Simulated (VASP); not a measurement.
# Cu6H in VASP: further runs, part 2 of 2

VASP 6.6.1.

## 3. Single point, PBE

Contents of INCAR:

```
  PREC = Accurate
  ENCUT = 520
  EDIFF = 1E-6
  ISMEAR = 0
  SIGMA = 0.1
  LREAL = False
  LASPH = True
  NELM = 80
  ALGO = Normal
  ISIF = 2
  LWAVE = False
  LCHARG = True
  LDIPOL = True
  IDIPOL = 3
  DIPOL = 0.5 0.5 0.289
  GGA = PE
  LELF = True
  LVHAR = True
  LVACPOTAV = True
  NBANDS = 80
```

Contents of KPOINTS:

```
regular mesh
0
Gamma
  5 5 1
```

Contents of POSCAR:

```
Cu6H
1.0
    5.1332392722      0.0000000000      0.0000000000
    0.0000000000      5.1332392722      0.0000000000
    0.0000000000      0.0000000000     21.5289058579
Cu H
12 2
Direct
    0.2500000000      0.2500000000      0.1857967157
    0.2500000000      0.7500000000      0.1857967157
    0.7500000000      0.2500000000      0.1857967157
    0.7500000000      0.7500000000      0.1857967157
    0.0000000000      0.0000000000      0.2677566944
    0.0000000000      0.5000000000      0.2677566944
    0.5000000000      0.0000000000      0.2677566944
    0.5000000000      0.5000000000      0.2677566944
    0.2500000000      0.2500000000      0.3497114952
    0.2500000000      0.7500000000      0.3497114952
    0.7500000000      0.2500000000      0.3497114952
    0.7500000000      0.7500000000      0.3497114952
    0.1769467133      1.0000000000      0.4152048375
    0.3230532867      1.0000000000      0.4152048375
```

Potentials or basis: VASP PAW PBE potentials, release 64 (Cu, H).

Launch:

```bash
> cat potpaw_PBE.64/Cu/POTCAR potpaw_PBE.64/H/POTCAR > POTCAR
> mpirun -np 1 vasp_std > vasp.out
```

OUTCAR:

```text
PREC = Accurate
   ENCUT = 520
   EDIFF = 1E-6
   ISMEAR = 0
   LREAL = False
   LASPH = True
   NELM = 80
   ISIF = 2
   GGA = PE

 ion  position               nearest neighbor table
   1  0.250  0.250  0.186-   5 2.53   6 2.53   7 2.53   8 2.53   2 2.57   3 2.57   2 2.57   3 2.57

   2  0.250  0.750  0.186-   5 2.53   6 2.53   7 2.53   8 2.53   1 2.57   4 2.57   1 2.57   4 2.57

   3  0.750  0.250  0.186-   5 2.53   6 2.53   7 2.53   8 2.53   1 2.57   4 2.57   4 2.57   1 2.57
[... 15 lines left out ...]
  11  0.750  0.250  0.350-   5 2.53   6 2.53   7 2.53   8 2.53   9 2.57  12 2.57  12 2.57   9 2.57

  12  0.750  0.750  0.350-   5 2.53   6 2.53   7 2.53   8 2.53  10 2.57  11 2.57  11 2.57  10 2.57

  13  0.177  0.000  0.415-  14 0.75
  14  0.323  0.000  0.415-  13 0.75

  LATTYP: Found a simple tetragonal cell.
 ALAT       =     5.1332392722
 C/A-ratio  =     4.1940195491

  Lattice vectors:

 A1 = (   5.1332392722,   0.0000000000,   0.0000000000)
 A2 = (   0.0000000000,   5.1332392722,   0.0000000000)
[... 936 lines left out ...]

  FORCE on cell =-STRESS in cart. coord.  units (eV):
  Direction    XX          YY          ZZ          XY          YZ          ZX
  --------------------------------------------------------------------------------------
  -------------------------------------------------------------------------------------
  Total       -0.8516332     -3.5302320      0.8179480      0.0000000      0.0000000      0.0000000
  in kB       -2.4052387     -9.9703143      2.3101028      0.0000000      0.0000000      0.0000000
  external PRESSURE =      -3.3551501 kB  Pullay stress =       0.0000000 kB

 VOLUME and BASIS-vectors are now :
 -----------------------------------------------------------------------------
  energy-cutoff  :      520.00
  volume of cell :      567.29
      direct lattice vectors                 reciprocal lattice vectors
     5.133239272  0.000000000  0.000000000     0.194808764  0.000000000  0.000000000
     0.000000000  5.133239272  0.000000000     0.000000000  0.194808764  0.000000000
     0.000000000  0.000000000 21.528905858     0.000000000  0.000000000  0.046449179

 POSITION                                       TOTAL-FORCE (eV/Angst)
 -----------------------------------------------------------------------------------
      1.28331      1.28331      4.00000         0.000000     -0.025157     -0.004969
      1.28331      3.84993      4.00000         0.000000      0.025157     -0.004969
      3.84993      1.28331      4.00000        -0.000000     -0.012394      0.020396
      3.84993      3.84993      4.00000        -0.000000      0.012394      0.020396
      0.00000      0.00000      5.76451        -0.062147      0.000000     -0.164398
      0.00000      2.56662      5.76451         0.104314      0.000000      0.064038
      2.56662      0.00000      5.76451         0.062147      0.000000     -0.164398
      2.56662      2.56662      5.76451        -0.104314      0.000000      0.064038
      1.28331      1.28331      7.52891         0.000000      0.296623     -0.055745
      1.28331      3.84993      7.52891         0.000000     -0.296623     -0.055745
      3.84993      1.28331      7.52891         0.000000      0.132614     -0.104325
      3.84993      3.84993      7.52891         0.000000     -0.132614     -0.104325
      0.90831      0.00000      8.93891        -1.925803      0.000000      0.245002
      1.65831      0.00000      8.93891         1.925803      0.000000      0.245002
 -----------------------------------------------------------------------------------
    total drift:                               -0.000000      0.000000     -0.001105

  FREE ENERGIE OF THE ION-ELECTRON SYSTEM (eV)
  ---------------------------------------------------
  free  energy   TOTEN  =       -46.3274473732 eV

  energy  without entropy=      -46.3180194739  energy(sigma->0) =      -46.32273342

 vacuum level on the upper side and lower side of the slab         2.750         3.365
```

Run time: 14 min. Hardware: 1 thread of Intel Xeon 6975P-C (Granite Rapids), shared host; peak memory 0.7 GiB.

Results:

- Free energy: -46.3274 eV
- Largest force: 1.941 eV/Å
- Band gap on the k mesh: zero (bands 67 and 68 overlap by 0.88 eV)

Forces on the atoms (eV/Å):
```
Cu   0.000 -0.025 -0.005
Cu   0.000  0.025 -0.005
Cu   0.000 -0.012  0.020
Cu   0.000  0.012  0.020
Cu  -0.062  0.000 -0.164
Cu   0.104  0.000  0.064
Cu   0.062  0.000 -0.164
Cu  -0.104  0.000  0.064
Cu   0.000  0.297 -0.056
Cu   0.000 -0.297 -0.056
Cu   0.000  0.133 -0.104
Cu   0.000 -0.133 -0.104
H   -1.926  0.000  0.245
H    1.926  0.000  0.245
```

Levels at points of the mesh, in eV from the Fermi level:
| k point | band 64 | band 65 | band 66 | band 67 | band 68 | band 69 | band 70 | band 71 |
| --- | --- | --- | --- | --- | --- | --- | --- | --- |
| (0.00, 0.00, 0.00) | -0.73 | -0.55 | -0.35 | -0.34 | -0.16 | -0.15 | 0.10 | 1.45 |

## 4. Single point, PBE

Contents of INCAR:

```
ALGO     = Normal         # electronic algorithm
DIPOL    = 0.5 0.5 0.293
EDIFF    = 1E-6           # SCF threshold, eV
ENCUT    = 520            # plane-wave cutoff, eV
GGA      = PE             # functional
IDIPOL   = 3            
ISIF     = 2              # what is computed and relaxed
ISMEAR   = 0              # smearing method
LASPH    = T              # aspherical terms in the spheres
LCHARG   = T              # write CHGCAR
LDIPOL   = T            
LELF     = T              # ELF
LREAL    = F              # projectors in reciprocal space
LVACPOTAV= T            
LVHAR    = T            
LWAVE    = F              # write WAVECAR
NBANDS   = 80             # bands
NELM     = 60             # most SCF steps
PREC     = Accurate       # precision mode
SIGMA    = 0.1            # smearing width, eV
```

Contents of KPOINTS:

```
k-points
0
Gamma
  5 5 1
```

Changes to POSCAR since step 3:

```diff
@@ -20,3 +20,3 @@
     0.7500000000      0.7500000000      0.3497114952
-    0.1769467133      1.0000000000      0.4152048375
-    0.3230532867      1.0000000000      0.4152048375
+    0.1769467133      1.0000000000      0.4449323120
+    0.3230532867      1.0000000000      0.4449323120
```

Launch:

```bash
> cat potpaw_PBE.64/Cu/POTCAR potpaw_PBE.64/H/POTCAR > POTCAR
> mpirun -np 1 vasp_std > vasp.out
```

It took 15 min on 1 thread of Intel Xeon 6975P-C (Granite Rapids), shared host; peak memory 0.68 GiB.

It converged, with:

* Free energy: -46.5499 eV
* Largest force: 0.469 eV/Å
* Band gap on the k mesh: zero (bands 67 and 68 overlap by 1.08 eV)

Forces on the atoms (eV/Å):
```
Cu   0.000 -0.006 -0.046
Cu   0.000  0.006 -0.046
Cu   0.000 -0.004 -0.024
Cu   0.000  0.004 -0.024
Cu   0.006  0.000 -0.020
Cu   0.027  0.000  0.030
Cu  -0.006  0.000 -0.020
Cu  -0.027  0.000  0.030
Cu   0.000  0.099 -0.049
Cu   0.000 -0.099 -0.049
Cu   0.000  0.046 -0.058
Cu   0.000 -0.046 -0.058
H   -0.438  0.000  0.167
H    0.438  0.000  0.167
```

Levels at points of the mesh, in eV from the Fermi level:
```csv
k point,band 64,band 65,band 66,band 67,band 68,band 69,band 70,band 71
"(0.00, 0.00, 0.00)",-0.68,-0.23,-0.23,-0.22,-0.09,-0.06,-0.02,1.51
```

## 5. The runs side by side

```tsv
cell	gap on the mesh (eV)	largest force (eV/Å)
as given, atomic positions A	none	6.51
as given, atomic positions B	none	1.94
as given, atomic positions C	none	0.47
```

Alike in all rows: task single point; level PBE; potentials or basis VASP PAW PBE potentials, release 64 (Cu, H); no spin polarisation; k mesh 5 × 5 × 1; cutoff (eV) 520; smearing gaussian 0.1 eV.

Absolute energies hang on the potentials; compare differences alone.
